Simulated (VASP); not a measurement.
Write the native input for VASP 6.6.1 that does the following.

* Task: single point
* Functional: r2SCAN
* Potentials or basis: VASP PAW PBE potentials, release 64 (Hf_pv, N)
* Cutoff: 520 eV
* k mesh: 16 × 16 × 16
* Occupations: gaussian, width 0.1 eV
* Spin: no spin polarisation
* Dipole correction: no
* Further INCAR settings: ALGO = Normal; EDIFF = 1e-06; NBANDS = 14

The system is HfN.

```
CELL_PARAMETERS angstrom
0.00000 2.21654 2.21654
2.21654 0.00000 2.21654
2.21654 2.21654 0.00000
ATOMIC_POSITIONS crystal
Hf 0.00000 0.00000 0.00000
N 0.50000 0.50000 0.50000
```

These files were run (other wordings do the same):

POSCAR

```
HfN
1.0
    0.0000000000      2.2165437750      2.2165437750
    2.2165437750      0.0000000000      2.2165437750
    2.2165437750      2.2165437750      0.0000000000
Hf N
1 1
Direct
    0.0000000000      0.0000000000      0.0000000000
    0.5000000000      0.5000000000      0.5000000000
```

INCAR.step1

```
SYSTEM = HfN
PREC     = Accurate       ! precision mode
ENCUT    = 520            ! plane-wave cutoff, eV
ISMEAR   = 0              ! smearing method
SIGMA    = 0.1            ! smearing width, eV
LREAL    = .False.        ! projectors in reciprocal space
LASPH    = .True.         ! aspherical terms in the spheres
NELM     = 60             ! most SCF steps
NBANDS   = 14             ! bands
GGA      = PE             ! functional
ALGO     = Normal         ! electronic algorithm
EDIFF    = 1E-4           ! SCF threshold, eV
LWAVE    = .True.         ! write WAVECAR
LCHARG   = .False.        ! write CHGCAR
```

INCAR.step2

```
SYSTEM = HfN
PREC     = Accurate       ! precision mode
ENCUT    = 520            ! plane-wave cutoff, eV
EDIFF    = 1E-6           ! SCF threshold, eV
ISMEAR   = 0              ! smearing method
SIGMA    = 0.1            ! smearing width, eV
LREAL    = .False.        ! projectors in reciprocal space
LASPH    = .True.         ! aspherical terms in the spheres
NELM     = 60             ! most SCF steps
ALGO     = Normal         ! electronic algorithm
ISIF     = 2              ! what is computed and relaxed
LWAVE    = .False.        ! write WAVECAR
LCHARG   = .False.        ! write CHGCAR
METAGGA  = R2SCAN         ! meta-GGA
LMIXTAU  = .True.       
NBANDS   = 14             ! bands
ISTART   = 1
```

KPOINTS

```
Automatic mesh
0
Gamma
  16 16 16
  0 0 0
```

Potentials or basis: VASP PAW PBE potentials, release 64 (Hf_pv, N).

Run with:

```console
$ cat potpaw_PBE.64/Hf_pv/POTCAR potpaw_PBE.64/N/POTCAR > POTCAR
$ cp INCAR.step1 INCAR
$ mpirun -np 1 vasp_std > vasp.out
$ cp INCAR.step2 INCAR
$ mpirun -np 1 vasp_std > vasp.out
```

Results of the run:

* Pressure: 17.1 GPa
* Band gap on the k mesh: zero (an odd number of electrons rules out a gap without spin polarisation)

Caveat: the cell stands under pressure; the PAW data sets were made with another functional, which shifts forces and pressure a little; spin-orbit coupling is left out, which moves the levels of the heavy elements; an odd number of electrons without spin polarisation forces a metal; a magnetic or distorted state may lie lower.

Run time: 110 s on 1 thread of Intel Xeon 8481C, with other jobs on the host, peak memory 0.18 GiB.
